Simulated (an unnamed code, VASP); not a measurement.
**One calculation of AlGa3P4, two programs**

```
CELL_PARAMETERS angstrom
3.89556 0.00000 0.00000
0.00000 3.89556 0.00000
0.00000 0.00000 11.00713
ATOMIC_POSITIONS crystal
Al 0.50000 0.50000 0.50000
Ga 0.00000 0.00000 0.75003
Ga 0.50000 0.50000 0.00000
Ga 0.00000 0.00000 0.24998
P 0.50000 0.00000 0.87505
P 0.00000 0.50000 0.12495
P 0.50000 0.00000 0.37556
P 0.00000 0.50000 0.62444
```

Alike in both runs: functional PBE; k mesh 8 × 8 × 4; occupations gaussian, width 0.02 eV; no spin polarisation.

The unnamed code relaxed the structure, and its values are those at the end. VASP's run is a single point on that final structure, the one shown.

|  | VASP | unnamed code |
| --- | --- | --- |
| version | VASP 6.6.1 | unnamed code |
| potentials or method | VASP PAW PBE potentials, release 64 (Al, Ga_d, P) | scalar-relativistic, plane waves, PAW |
| plane-wave cutoff (eV) | 520 | 420 |
| valence electrons in the cell | 62 | 62 |

|  | VASP | unnamed code | unnamed code less VASP |
| --- | --- | --- | --- |
| gap on the k mesh at the Fermi level (eV) | 1.62 | 1.62 | +0.002 |
| least direct gap on the mesh (eV) | 1.69 | 1.69 | +0.001 |
| pressure (GPa) | 0.0 | 0.0 | +0.03 |

The functional is the same, so the differences come from potentials, cutoffs and numerics.

Cost of the runs:

|  | unnamed code | VASP |
| --- | --- | --- |
| wall time | 22 s | not given |
| run on | 4 threads | 1 core |
| processor | Intel Xeon Platinum 8259CL (Skylake/Cascade Lake) | AMD EPYC 9R45 (Zen 5) |
| launch command | `dft run input.yaml --threads 4 --pin off --max-ram 8192MiB --backend cpu --events-out ev --progress --plain --runs-dir out` | `mpirun -np 1 vasp_std > vasp.out` |

Each time is that of a single run on a host shared with other jobs, which can slow it. The unnamed code's time covers its whole relaxation, of 2 steps. The unnamed code was a development build.
